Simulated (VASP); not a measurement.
A run of VASP 6.6.1 is set up as follows.

The input INCAR:

```
PREC = Accurate
ENCUT = 520
EDIFF = 1E-8
ISMEAR = 0
SIGMA = 0.01
LREAL = F
LASPH = T
NELM = 60
ALGO = Normal
ISIF = 2
LWAVE = F
LCHARG = T
GGA = PE
IBRION = 8
NSW = 1
LEPSILON = T
```

KPOINTS

```
Automatic mesh
0
Gamma
  6 6 6
```

The input POSCAR:

```
Cs3HS
1.0
    5.6928000000      0.0000000000      0.0000000000
    0.0000000000      5.6928000000      0.0000000000
    0.0000000000      0.0000000000      5.6928000000
S H Cs
1 1 3
Direct
    0.0000000000      0.0000000000      0.0000000000
    0.5000000000      0.5000000000      0.5000000000
    0.5000000000      0.5000000000      0.0000000000
    0.5000000000      0.0000000000      0.5000000000
    0.0000000000      0.5000000000      0.5000000000
```

Potentials or basis: VASP PAW PBE potentials, release 64 (S, H, Cs_sv).

Command:

```console
$ cat potpaw_PBE.64/S/POTCAR potpaw_PBE.64/H/POTCAR potpaw_PBE.64/Cs_sv/POTCAR > POTCAR
$ mpirun -np 1 vasp_std > vasp.out
```

(1) Estimate the electronic dielectric tensor (diagonal).

(2) What does it give for the Born charges (mean of the diagonal)?

(3) Predict the most unstable mode.

(4) Estimate the highest phonon frequency at Γ, LO-TO splitting left out.

## Answers

(1) 4.05.

(2) S -2.55; H -1.20; Cs +1.25 e.

(3) 41i cm⁻¹.

(4) 655 cm⁻¹.

Caveat: some modes are imaginary.

Timing: the PBE phonon run behind this took 63 min of wall time on one MPI rank of Intel Xeon 8259CL. The host was shared, so the time is rough.
